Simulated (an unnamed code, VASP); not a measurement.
**InSb in VASP and in the unnamed code**

```
CELL_PARAMETERS angstrom
0.00000 3.12420 3.12420
3.12420 0.00000 3.12420
3.12420 3.12420 0.00000
ATOMIC_POSITIONS crystal
In 0.00000 0.00000 0.00000
Sb 0.50000 0.50000 0.50000
```

Alike in both runs: task relaxation of cell and atoms; functional PBEsol; k mesh 5 × 5 × 5; no spin polarisation.

```csv
,VASP,unnamed code
version,VASP 6.6.1,unnamed code
potentials or method,"VASP PAW PBE potentials, release 64 (In_d, Sb), cutoff 500 eV",PAW plane waves
occupations,"fermi-dirac, width 0.1 eV",fermi-dirac
valence electrons in the cell,18,28
```

|  | VASP | unnamed code | unnamed code less VASP |
| --- | --- | --- | --- |
| gap on the k mesh at the Fermi level, each at its own relaxed structure (eV) | none | none | - |
| relaxed volume (Å³/atom) | 27.64 | 27.64 | +0.003 |
| relaxed cell length with the largest relative difference (Å) | 4.276 | 4.276 | +0.0001 |

VASP's potentials were made for PBE, not for PBEsol. A gap of «none» marks a metal or a gap that the smearing closes. VASP's potentials hold 18 valence electrons a cell and the unnamed code's 28, so a difference there can come from the potentials and not from the codes.

Neither program's run includes spin-orbit coupling.

Cost of the runs:

|  | VASP | unnamed code |
| --- | --- | --- |
| wall time | not given | 8.9 s |
| run on | 1 core | 1 thread |
| processor | AMD EPYC 7R13 | Arm Neoverse N1 |
| launch command | `mpirun -np 1 vasp_std > vasp.out` | `dft run input.yaml --threads 1 --pin off --max-ram 2560MiB --backend cpu --events-out ev --progress --plain --runs-dir out` |

Each run was timed once on a host shared with other jobs, which can slow it. The unnamed code's time covers its whole relaxation, of 5 steps. The unnamed code was a development build. These times show the scale of the cost.
